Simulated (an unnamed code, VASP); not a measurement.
## One calculation of InP, two programs

File INCAR:

```
PREC = Accurate ; ENCUT = 400
EDIFF = 1E-6 ; ISMEAR = 0
SIGMA = 0.02 ; LREAL = False
LASPH = True ; NELM = 120
ALGO = Normal ; ISIF = 2
LWAVE = False ; LCHARG = True
LDIPOL = True ; IDIPOL = 3
DIPOL = 0.5 0.5 0.500 ; GGA = CA
LELF = True ; LVHAR = True
LVACPOTAV = True ; NBANDS = 16
GGA_COMPAT = False ; NELMDL = -8
```

The input KPOINTS:

```
Automatic mesh
0
Gamma
  9 9 1
```

Contents of POSCAR:

```
InP
1.0
    4.3450000000      0.0000000000      0.0000000000
   -2.1725000000      3.7628803794      0.0000000000
    0.0000000000      0.0000000000     28.0000000000
In P
1 1
Direct
    0.3333333333      0.6666666667      0.5051071429
    0.6666666667      0.3333333333      0.4948928571
```

Input for the unnamed code:

```yaml
crystal:
  lattice:
    - [4.345, 0.0, 0.0]
    - [-2.1725, 3.7628803794, 0.0]
    - [0.0, 0.0, 28.0]
  atoms:
    - { symbol: In, position: [0.3333333333, 0.6666666667, 0.5051071429] }
    - { symbol: P, position: [0.6666666667, 0.3333333333, 0.4948928571] }
  periodic: [true, true, false]
basis:
  ecutwfc: 420
kpoints:
  mp_grid: { grid: [9, 9, 1] }
hamiltonian:
  xc: lda
scf:
  occupations: { method: gaussian, width: 0.02 }
output:
  forces: true
  stress: true
  eigenvalues: true
```

Alike in both runs: task single point; functional LDA; k mesh 9 × 9 × 1; occupations gaussian, width 0.02 eV; no spin polarisation.

|  | VASP | unnamed code |
| --- | --- | --- |
| version | VASP 6.6.1 | unnamed code |
| potentials or method | VASP PAW LDA potentials, release 64 (In_d, P), cutoff 400 eV | scalar-relativistic, plane waves, PAW |
| valence electrons in the cell | 18 | 18 |

The unnamed code gave:

* rms of the force components (eV/Å): 0.010

Task: What did VASP give for the same quantities?

Result: rms of the force components (eV/Å): 0.003.

LDA's correlation is that of Perdew and Zunger in VASP and of Perdew and Wang (1992) in the unnamed code. Atom by atom the forces differ by 0.008 eV/Å (rms over components).

Cost of the runs:

|  | unnamed code | VASP |
| --- | --- | --- |
| wall time | 7.7 s | not given |
| run on | 1 thread | 1 core |
| processor | Arm Neoverse V2 | AMD EPYC 7R43 (Zen 3) |
| launch command | `dft run input.yaml --threads 1 --pin off --max-ram 3072MiB --backend cpu --events-out ev --progress --plain --runs-dir out` | `mpirun -np 1 vasp_std > vasp.out` |

Each time is that of a single run on a shared host, so it is rough. A time includes anything else that the run computed. The unnamed code was a development build.
